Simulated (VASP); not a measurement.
# BeTe in VASP: notebook, part 2 of 2

VASP 6.6.1. The steps go on from the part before.

## 5. Single point, PBE (epitaxial 111 strain -0.5%)

Contents of INCAR:

```
ALGO     = Normal         # electronic algorithm
EDIFF    = 1E-6           # SCF threshold, eV
ENCUT    = 520            # plane-wave cutoff, eV
GGA      = PE             # functional
ISIF     = 2              # what is computed and relaxed
ISMEAR   = 0              # smearing method
LASPH    = True           # aspherical terms in the spheres
LCHARG   = False          # write CHGCAR
LREAL    = False          # projectors in reciprocal space
LWAVE    = False          # write WAVECAR
NBANDS   = 11             # bands
NELM     = 80             # most SCF steps
PREC     = Accurate       # precision mode
SIGMA    = 0.01           # smearing width, eV
```

Contents of KPOINTS:

```
k-points
0
Gamma
  4 4 4
```

Contents of POSCAR:

```
BeTe
1.0
    0.0133992450      2.8278797543      2.8278797543
    2.8278797543      0.0133992450      2.8278797543
    2.8278797543      2.8278797543      0.0133992450
Be Te
1 1
Direct
    0.0002644529      0.0002644529      0.0002644529
    0.2497355471      0.2497355471      0.2497355471
```

Potentials or basis: VASP PAW PBE potentials, release 64 (Be, Te).

Run with:

```sh
$ cat potpaw_PBE.64/Be/POTCAR potpaw_PBE.64/Te/POTCAR > POTCAR
$ mpirun -np 1 vasp_std > vasp.out
```

OUTCAR:

```text
EDIFF = 1E-6
   ENCUT = 520
   GGA = PE
   ISIF = 2
   ISMEAR = 0
   LASPH = True
   LREAL = False
   NELM = 80
   PREC = Accurate

 ion  position               nearest neighbor table
   1  0.000  0.000  0.000-   2 2.44   2 2.44   2 2.44   2 2.45
   2  0.250  0.250  0.250-   1 2.44   1 2.44   1 2.44   1 2.45

  LATTYP: Found a trigonal (rhomboedric) cell.
 ALAT       =     3.9992483480
 COS(alpha) =     0.5047325996

  Lattice vectors:

 A1 = (   0.0133992450,   2.8278797543,   2.8278797543)
 A2 = (   2.8278797543,   0.0133992450,   2.8278797543)
 A3 = (   2.8278797543,   2.8278797543,   0.0133992450)

Analysis of symmetry for initial positions (statically):
=====================================================================
 Subroutine PRICEL returns:
 Original cell was already a primitive cell.

 Routine SETGRP: Setting up the symmetry group for a
 trigonal (rhombohedral) supercell.

 Subroutine GETGRP returns: Found  6 space group operations
 (whereof  6 operations were pure point group operations)
 out of a pool of 12 trial point group operations.

[... 160 lines left out ...]
      1      -7.2022      2.00000
      2       5.0208      2.00000
      3       5.0752      2.00000
      4       5.0752      2.00000
      5       8.5968      0.00000
      6       8.6819      0.00000
      7       8.6819      0.00000
      8       8.8540      0.00000
      9      13.3611      0.00000
     10      15.2801      0.00000
     11      15.2801      0.00000
[... 155 lines left out ...]
 k-point    13 :       0.5000    0.5000    0.5000
  band No.  band energies     occupation
      1      -5.8931      2.00000
      2      -0.4606      2.00000
      3       3.9669      2.00000
      4       3.9669      2.00000
      5       8.1682      0.00000
      6       9.6653      0.00000
      7       9.6653      0.00000
      8      12.9053      0.00000
      9      15.9429      0.00000
     10      16.5030      0.00000
     11      16.5030      0.00000

------------------------ aborting loop because EDIFF is reached ----------------------------------------

  FORCE on cell =-STRESS in cart. coord.  units (eV):
  Direction    XX          YY          ZZ          XY          YZ          ZX
  --------------------------------------------------------------------------------------
  -------------------------------------------------------------------------------------
  Total        0.3501735      0.3501735      0.3501735     -0.0685841     -0.0685841     -0.0685841
  in kB       12.4933453     12.4933453     12.4933453     -2.4469137     -2.4469137     -2.4469137
  external PRESSURE =      12.4933453 kB  Pullay stress =       0.0000000 kB

 VOLUME and BASIS-vectors are now :
 -----------------------------------------------------------------------------
  energy-cutoff  :      520.00
  volume of cell :       44.91
      direct lattice vectors                 reciprocal lattice vectors
     0.013399245  2.827879754  2.827879754    -0.178072566  0.177232790  0.177232790
     2.827879754  0.013399245  2.827879754     0.177232790 -0.178072566  0.177232790
     2.827879754  2.827879754  0.013399245     0.177232790  0.177232790 -0.178072566

 POSITION                                       TOTAL-FORCE (eV/Angst)
 -----------------------------------------------------------------------------------
      0.00150      0.00150      0.00150         0.000419      0.000419      0.000419
      1.41579      1.41579      1.41579        -0.000419     -0.000419     -0.000419
 -----------------------------------------------------------------------------------
    total drift:                               -0.000039     -0.000039     -0.000039

  FREE ENERGIE OF THE ION-ELECTRON SYSTEM (eV)
  ---------------------------------------------------
  free  energy   TOTEN  =        -7.5444722734 eV

  energy  without entropy=       -7.5444722734  energy(sigma->0) =       -7.54447227
```

OSZICAR:

```text
N       E                     dE             d eps       ncg     rms          rms(c)
DAV:   1     0.215821097259E+02    0.21582E+02   -0.34546E+03   286   0.603E+02
DAV:   2    -0.632830103979E+01   -0.27910E+02   -0.26618E+02   368   0.911E+01
DAV:   3    -0.765965935035E+01   -0.13314E+01   -0.13257E+01   355   0.212E+01
DAV:   4    -0.767535564472E+01   -0.15696E-01   -0.15695E-01   364   0.274E+00
DAV:   5    -0.767564919057E+01   -0.29355E-03   -0.29354E-03   354   0.370E-01    0.399E+00
DAV:   6    -0.757425892558E+01    0.10139E+00   -0.11409E-01   328   0.137E+00    0.241E+00
DAV:   7    -0.754317588104E+01    0.31083E-01   -0.10296E-01   343   0.141E+00    0.468E-01
DAV:   8    -0.754411023541E+01   -0.93435E-03   -0.62108E-03   322   0.455E-01    0.721E-02
DAV:   9    -0.754439775756E+01   -0.28752E-03   -0.35303E-04   356   0.109E-01    0.308E-02
DAV:  10    -0.754446735063E+01   -0.69593E-04   -0.86871E-05   323   0.477E-02    0.154E-02
DAV:  11    -0.754446995980E+01   -0.26092E-05   -0.28483E-06   381   0.991E-03    0.101E-02
DAV:  12    -0.754447220401E+01   -0.22442E-05   -0.46720E-06   301   0.122E-02    0.448E-03
DAV:  13    -0.754447227337E+01   -0.69363E-07   -0.26267E-08   237   0.117E-03
   1 F= -.75444723E+01 E0= -.75444723E+01  d E =-.109374E-48
```

Run time: 5.8 s. Hardware: 1 thread of Intel Xeon 6975P-C (Granite Rapids), shared host; peak memory 0.16 GiB.

Results:

```
Free energy            : -7.5445 eV
Pressure               : 1.2 GPa
Band gap on the k mesh : 1.96 eV, indirect (least direct gap 3.52 eV)
```

Stress tensor (GPa, compression positive):
```
 1.25 -0.24 -0.24
-0.24  1.25 -0.24
-0.24 -0.24  1.25
```

Levels at points of the mesh, in eV from the valence-band top:
| k point | band 2 | band 3 | band 4 | band 5 | band 6 | band 7 |
| --- | --- | --- | --- | --- | --- | --- |
| (0.00, 0.00, 0.00) | -0.05 | 0.00 | 0.00 | 3.52 | 3.61 | 3.61 |
| (0.50, 0.00, 0.00) | -5.53 | -1.17 | -1.14 | 3.02 | 4.54 | 4.57 |
| (0.50, 0.50, 0.00) | -5.11 | -2.67 | -2.62 | 1.96 | 2.65 | 9.63 |
| (0.50, 0.50, 0.50) | -5.54 | -1.11 | -1.11 | 3.09 | 4.59 | 4.59 |

Caveat: the k points lie up to 0.48 Å⁻¹ apart; the cell differs from its parent crystal (epitaxial 111 strain -0.5%); spin-orbit coupling is left out, which moves the levels of the heavy elements. A k mesh can miss the band edges.

## 6. Single point, PBE (strain -1.0%)

Contents of INCAR:

```
PREC = Accurate ; ENCUT = 520
EDIFF = 1E-6 ; ISMEAR = -1
SIGMA = 0.02 ; LREAL = F
LASPH = T ; NELM = 80
ALGO = Normal ; ISIF = 2
LWAVE = F ; LCHARG = T
GGA = PE ; LELF = T
LVHAR = T ; NBANDS = 11
```

Contents of KPOINTS:

```
Automatic mesh
0
Gamma
  8 8 8
```

Contents of POSCAR:

```
BeTe
1.0
    0.0000000000      2.8003373911      2.8003373911
    2.8003373911      0.0000000000      2.8003373911
    2.8003373911      2.8003373911      0.0000000000
Be Te
1 1
Direct
    0.0000000000      0.0000000000      0.0000000000
    0.2500000000      0.2500000000      0.2500000000
```

Potentials or basis: VASP PAW PBE potentials, release 64 (Be, Te).

Run with:

```sh
$ cat potpaw_PBE.64/Be/POTCAR potpaw_PBE.64/Te/POTCAR > POTCAR
$ mpirun -np 1 vasp_std > vasp.out
```

OUTCAR:

```text
PREC = Accurate
   ENCUT = 520
   EDIFF = 1E-6
   ISMEAR = -1
   LREAL = F
   LASPH = T
   NELM = 80
   ISIF = 2
   GGA = PE

 ion  position               nearest neighbor table
   1  0.000  0.000  0.000-   2 2.43   2 2.43   2 2.43   2 2.43
   2  0.250  0.250  0.250-   1 2.43   1 2.43   1 2.43   1 2.43

  LATTYP: Found a face centered cubic cell.
 ALAT       =     5.6006747822

  Lattice vectors:

 A1 = (   0.0000000000,   2.8003373911,   2.8003373911)
 A2 = (   2.8003373911,   0.0000000000,   2.8003373911)
 A3 = (   2.8003373911,   2.8003373911,   0.0000000000)

Analysis of symmetry for initial positions (statically):
=====================================================================
 Subroutine PRICEL returns:
 Original cell was already a primitive cell.

 Routine SETGRP: Setting up the symmetry group for a
 face centered cubic supercell.

 Subroutine GETGRP returns: Found 24 space group operations
 (whereof 24 operations were pure point group operations)
 out of a pool of 48 trial point group operations.

The static configuration has the point symmetry T_d .

Analysis of symmetry for dynamics (positions and initial velocities):
=====================================================================
 Subroutine PRICEL returns:
 Original cell was already a primitive cell.

 Routine SETGRP: Setting up the symmetry group for a
 face centered cubic supercell.

 Subroutine GETGRP returns: Found 24 space group operations
 (whereof 24 operations were pure point group operations)
 out of a pool of 48 trial point group operations.

The dynamic configuration has the point symmetry T_d .

 Subroutine INISYM returns: Found 24 space group operations
 (whereof 24 operations are pure point group operations),
 and found     1 'primitive' translations

----------------------------------------------------------------------------------------

                                     Primitive cell

  volume of cell :      43.9199

  direct lattice vectors                    reciprocal lattice vectors
     0.000000000  2.800337391  2.800337391    -0.178549914  0.178549914  0.178549914
     2.800337391  0.000000000  2.800337391     0.178549914 -0.178549914  0.178549914
     2.800337391  2.800337391  0.000000000     0.178549914  0.178549914 -0.178549914

  length of vectors
     3.960275118  3.960275118  3.960275118     0.309257523  0.309257523  0.309257523

  position of ions in fractional coordinates (direct lattice)
     0.000000000  0.000000000  0.000000000
     0.250000000  0.250000000  0.250000000

  ion indices of the primitive-cell ions
   primitive index   ion index
                 1           1
                 2           2

----------------------------------------------------------------------------------------

 KPOINTS: Automatic mesh

Automatic generation of k-mesh.
 Grid dimensions read from file:
 generate k-points for:    8    8    8

 Generating k-lattice:

  Cartesian coordinates                     Fractional coordinates (reciprocal lattice)
    -0.022318739  0.022318739  0.022318739     0.125000000  0.000000000  0.000000000
     0.022318739 -0.022318739  0.022318739     0.000000000  0.125000000  0.000000000
     0.022318739  0.022318739 -0.022318739     0.000000000  0.000000000  0.125000000

  Length of vectors
     0.038657190  0.038657190  0.038657190

  Shift w.r.t. Gamma in fractional coordinates (k-lattice)
     0.000000000  0.000000000  0.000000000

 Subroutine IBZKPT returns following result:
 ===========================================

 Found     29 irreducible k-points:

 Following reciprocal coordinates:
            Coordinates               Weight
  0.000000  0.000000  0.000000      1.000000
  0.125000  0.000000  0.000000      8.000000
  0.250000  0.000000  0.000000      8.000000
  0.375000  0.000000  0.000000      8.000000
  0.500000  0.000000  0.000000      4.000000
  0.125000  0.125000  0.000000      6.000000
[... 16 lines left out ...]
  0.500000  0.250000  0.125000     48.000000
 -0.375000  0.250000  0.125000     24.000000
 [... further k-points ...]
   k-points           NKPTS =     29   k-points in BZ     NKDIM =     29   number of bands    NBANDS=     11
   number of dos      NEDOS =    301   number of ions     NIONS =      2
   total plane-waves  NPLWV =  27000
   dimension x,y,z NGX =    30 NGY =   30 NGZ =   30
   dimension x,y,z NGXF=    60 NGYF=   60 NGZF=   60
   ions per type =               1   1
   NGX,Y,Z   is equivalent  to a cutoff of  12.59, 12.59, 12.59 a.u.
   NGXF,Y,Z  is equivalent  to a cutoff of  25.19, 25.19, 25.19 a.u.
 SYSTEM =  unknown system
   PREC   = accura    normal or accurate (medium, high low for compatibility)
   ISTART =      0    job   : 0-new  1-cont  2-samecut
   ICHARG =      2    charge: 1-file 2-atom 10-const
   ISPIN  =      1    spin polarized calculation?
   LNONCOLLINEAR =      F non collinear calculations
   LSORBIT =      F    spin-orbit coupling
   LASPH  =      T    aspherical Exc in radial PAW
   ENCUT  =  520.0 eV  38.22 Ry    6.18 a.u.   7.36  7.36  7.36*2*pi/ulx,y,z
   NELM   =     80;   NELMIN=  2; NELMDL= -5     # of ELM steps
   EDIFF  = 0.1E-05   stopping-criterion for ELM
   LREAL  =      F    real-space projection
   EDIFFG = 0.1E-04   stopping-criterion for IOM
   NSW    =      0    number of steps for IOM
   IBRION =     -1    ionic relax: 0-MD 1-quasi-New 2-CG
   NFREE  =      0    steps in history (QN), initial steepest desc. (CG)
   ISIF   =      2    stress and relaxation
   ISYM   =      2    0-nonsym 1-usesym 2-fastsym
   POTIM  = 0.5000    time-step for ionic-motion
   TEBEG  =    0.0;   TEEND  =   0.0 temperature during run
   PSTRESS=    0.0 pullay stress
   NELECT =       8.0000    total number of electrons
   NUPDOWN=      -1.0000    fix difference up-down
   EMIN   =  10.00;   EMAX   =-10.00  energy-range for DOS
   EFERMI =   0.00;   METHOD = LEGACY
   ISMEAR =    -1;   SIGMA  =   0.02  broadening in eV -4-tet -1-fermi 0-gaus
   EFERMI_NEDOS =   21; number of points for ismear=-14 and -15
   IALGO  =     38    algorithm
   IMIX   =      4    mixing-type and parameters
     AMIX     =   0.40;   BMIX     =  1.00
     AMIX_MAG =   1.60;   BMIX_MAG =  1.00
  volume/ion in A,a.u.               =      21.96       148.19
  Fermi-wavevector in a.u.,A,eV,Ry     =   0.928007  1.753678 11.717290  0.861197
  Thomas-Fermi vector in A             =   2.054137
   LORBIT       =      0    0 simple, 1 ext, 2 COOP (PROOUT), +10 PAW based schemes
   GGA     = PE    functional components
   LHFCALC =     F    Hartree Fock is set to
   AEXX    =    0.0000 exact exchange contribution
   IVDW    =     0    specifies the selected vdW correction
   LEPSILON=     F    determine dielectric tensor
   LRPA    =     F    only Hartree local field effects (RPA)
 non-spin polarized calculation
  energy-cutoff  :      520.00
  volume of cell :       43.92
 maximum number of plane-waves:      1243
 NGX is ok and might be reduce to    30
   NGX = 15   NGY = 15   NGZ = 15

 number of electron       7.9999999 magnetization

 Free energy of the ion-electron system (eV)
  ---------------------------------------------------
  ext. energy  EPLUGINS =         0.00000000
  ---------------------------------------------------
  free energy    TOTEN  =        -7.61380509 eV

  energy without entropy =       -7.61380509  energy(sigma->0) =       -7.61380509

 E-fermi :   5.7466     XC(G=0):  -9.1242

 val. band max:        5.2853425660   @ k =   0.0000   0.0000   0.0000
 cond. band min:       7.2172945088   @ k =   0.5000   0.5000   0.0000
 fundamental gap:      1.9319519428
 Fermi energy:         5.7466179980

 k-point     1 :       0.0000    0.0000    0.0000
  band No.  band energies     occupation
      1      -7.1236      2.00000
      2       5.2853      2.00000
      3       5.2853      2.00000
      4       5.2853      2.00000
      5       8.8806      0.00000
      6       8.8806      0.00000
      7       8.8806      0.00000
      8       9.2301      0.00000
      9      13.6265      0.00000
     10      15.5648      0.00000
     11      15.5648      0.00000
[... 309 lines left out ...]
 k-point    24 :      -0.3750    0.2500    0.1250
  band No.  band energies     occupation
      1      -5.4879      2.00000
      2       0.0670      2.00000
      3       2.3288      2.00000
      4       3.3308      2.00000
      5       9.4816      0.00000
      6       9.6947      0.00000
      7      12.0050      0.00000
      8      13.0931      0.00000
      9      13.8215      0.00000
     10      16.9054      0.00000
     11      17.2581      0.00000

 [... further k-points ...]
[... 5 lines left out ...]
  --------------------------------------------------------------------------------------
  -------------------------------------------------------------------------------------
  Total        0.5999354      0.5999354      0.5999354      0.0000000      0.0000000      0.0000000
  in kB       21.8853760     21.8853760     21.8853760      0.0000000      0.0000000      0.0000000
  external PRESSURE =      21.8853760 kB  Pullay stress =       0.0000000 kB

 VOLUME and BASIS-vectors are now :
 -----------------------------------------------------------------------------
  energy-cutoff  :      520.00
  volume of cell :       43.92
      direct lattice vectors                 reciprocal lattice vectors
     0.000000000  2.800337391  2.800337391    -0.178549914  0.178549914  0.178549914
     2.800337391  0.000000000  2.800337391     0.178549914 -0.178549914  0.178549914
     2.800337391  2.800337391  0.000000000     0.178549914  0.178549914 -0.178549914

 POSITION                                       TOTAL-FORCE (eV/Angst)
 -----------------------------------------------------------------------------------
      0.00000      0.00000      0.00000         0.000000      0.000000      0.000000
      1.40017      1.40017      1.40017        -0.000000     -0.000000     -0.000000
 -----------------------------------------------------------------------------------
    total drift:                                0.000000      0.000000      0.000000

  FREE ENERGIE OF THE ION-ELECTRON SYSTEM (eV)
  ---------------------------------------------------
  free  energy   TOTEN  =        -7.6138050932 eV

  energy  without entropy=       -7.6138050932  energy(sigma->0) =       -7.61380509
```

stdout:

```text
POSCAR found type information on POSCAR BeTe
 POSCAR found :  2 types and       2 ions
 scaLAPACK will be used
 LDA part: xc-table for (Slater+PW92), standard interpolation
 POSCAR, INCAR and KPOINTS ok, starting setup
 FFT: planning ... GRIDC
 FFT: planning ... GRID_SOFT
 FFT: planning ... GRID
 WAVECAR not read
 entering main loop
```

Run time: 10 s. Hardware: 1 thread of Intel Xeon 6975P-C (Granite Rapids), shared host; peak memory 0.17 GiB.

What came out:

```
Free energy            : -7.6138 eV
Pressure               : 2.2 GPa
Band gap on the k mesh : 1.93 eV, indirect (least direct gap 3.60 eV)
```

Levels at points of the mesh, in eV from the valence-band top:
```
           k point  band 2  band 3  band 4  band 5  band 6  band 7
(0.00, 0.00, 0.00)    0.00    0.00    0.00    3.60    3.60    3.60
(0.50, 0.00, 0.00)   -5.65   -1.16   -1.16    3.12    4.58    4.58
(0.50, 0.50, 0.00)   -5.21   -2.71   -2.71    1.93    2.64    9.81
```

Caveat: the cell differs from its parent crystal (strain -1.0%); spin-orbit coupling is left out, which moves the levels of the heavy elements. A k mesh can miss the band edges.

## 7. The runs side by side

```tsv
cell	k mesh	smearing	gap on the mesh (eV)	pressure (GPa)
a = 4.000 Å, angles 60.0°, 2 atoms	4 × 4 × 4	gaussian 0.01 eV	2.00	0.8
a = 4.020 Å, angles 60.0°, 2 atoms	4 × 4 × 4	gaussian 0.01 eV	2.03	-0.1
a = 3.960 Å, angles 60.0°, 2 atoms	4 × 4 × 4	gaussian 0.01 eV	1.92	2.7
a = 3.999 Å, angles 59.7°, 2 atoms	4 × 4 × 4	gaussian 0.01 eV	1.96	1.2
a = 3.960 Å, angles 60.0°, 2 atoms	8 × 8 × 8	fermi-dirac 0.02 eV	1.93	2.2
```

Alike in all rows: task single point; level PBE; potentials or basis VASP PAW PBE potentials, release 64 (Be, Te); no spin polarisation; cutoff (eV) 520.

Caveats: some runs use coarse meshes; spin-orbit coupling is left out, which moves the levels of the heavy elements.

Total energies depend on the potentials used, so only differences within one code and one set of settings carry meaning.
